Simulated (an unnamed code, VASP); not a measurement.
Two plane-wave programs on TaSi2

```
Si Ta
1.0
     4.76086    0.00000    0.00000
    -2.38043    7.74452    0.00000
     0.00000    0.00000   28.35314
Si Ta
24 12
Direct
  0.53157 0.07912 0.26646
  0.98980 0.45488 0.28490
  0.67137 0.87815 0.31884
  0.62192 0.25535 0.33957
  0.24887 0.96999 0.36452
  0.08165 0.64240 0.36702
  0.18170 0.36028 0.38720
  0.60496 0.73437 0.40402
  0.32169 0.16455 0.44778
  0.27069 0.54051 0.46621
  0.88898 0.25502 0.48711
  0.72173 0.92627 0.48866
  0.82057 0.64093 0.51081
  0.24923 0.01615 0.52887
  0.96323 0.44489 0.57123
  0.91117 0.82471 0.58978
  0.53562 0.53982 0.61118
  0.36982 0.20957 0.61313
  0.46978 0.92528 0.63612
  0.89642 0.30154 0.65441
  0.61355 0.72663 0.69768
  0.54952 0.10397 0.71161
  0.14386 0.78901 0.73242
  0.98103 0.47536 0.73349
  0.12999 0.78530 0.28695
  0.07937 0.16337 0.30641
  0.52716 0.54826 0.32469
  0.78606 0.07066 0.40474
  0.72285 0.44976 0.42718
  0.16301 0.82958 0.44764
  0.42434 0.35032 0.52879
  0.36579 0.73120 0.54978
  0.80615 0.11126 0.57026
  0.07488 0.63522 0.64871
  0.00889 0.01135 0.67335
  0.44418 0.39776 0.69241
```

Alike in both runs: functional PBEsol; k mesh 8 × 5 × 1; occupations gaussian, width 0.1 eV; no spin polarisation.

The unnamed code relaxed the structure, and its values are those at the end. VASP's run is a single point on that final structure, the one shown.

```csv
,VASP,unnamed code
version,VASP 6.6.1,unnamed code
potentials or method,"VASP PAW PBE potentials, release 64 (Si, Ta_pv)","scalar-relativistic, plane waves, PAW"
plane-wave cutoff (eV),520,420
valence electrons in the cell,228,252
```

VASP gave:

| Property | Result |
| --- | --- |
| gap on the k mesh at the Fermi level (eV) | none |
| rms of the force components (eV/Å) | 0.006 |
| work function, face that differs most (eV) | 5.13 |

Problem. What did the unnamed code give for the same quantities?

Solution. gap on the k mesh at the Fermi level (eV): none; rms of the force components (eV/Å): 0.003; work function, face that differs most (eV): 5.13.

VASP's potentials were made for PBE, not for PBEsol. A gap of «none» marks a metal or a gap that the smearing closes. VASP's potentials hold 228 valence electrons a cell and the unnamed code's 252, so a difference there can come from the potentials and not from the codes. The unnamed code's warnings: xc potential rough in thin density.

Spin-orbit coupling is off throughout.

Time and hardware:

|  | unnamed code | VASP |
| --- | --- | --- |
| wall time | 32 min | not given |
| run on | 4 threads | 1 MPI rank |
| processor | Intel Xeon at 2.5 GHz (Skylake/Cascade Lake) | AMD EPYC 7R13 (Zen 3) |
| GPUs | none | 1 NVIDIA H100 GPU |
| launch command | `dft run input.yaml --threads 4 --pin off --max-ram 10240MiB --backend cpu --events-out ev --progress --plain --runs-dir out` | `mpirun -np 1 vasp_std > vasp.out` |

Each time is that of a single run on a host shared with other jobs, which can slow it. The unnamed code's time covers its whole relaxation, of 7 steps. The unnamed code was a development build. These times show the scale of the cost.
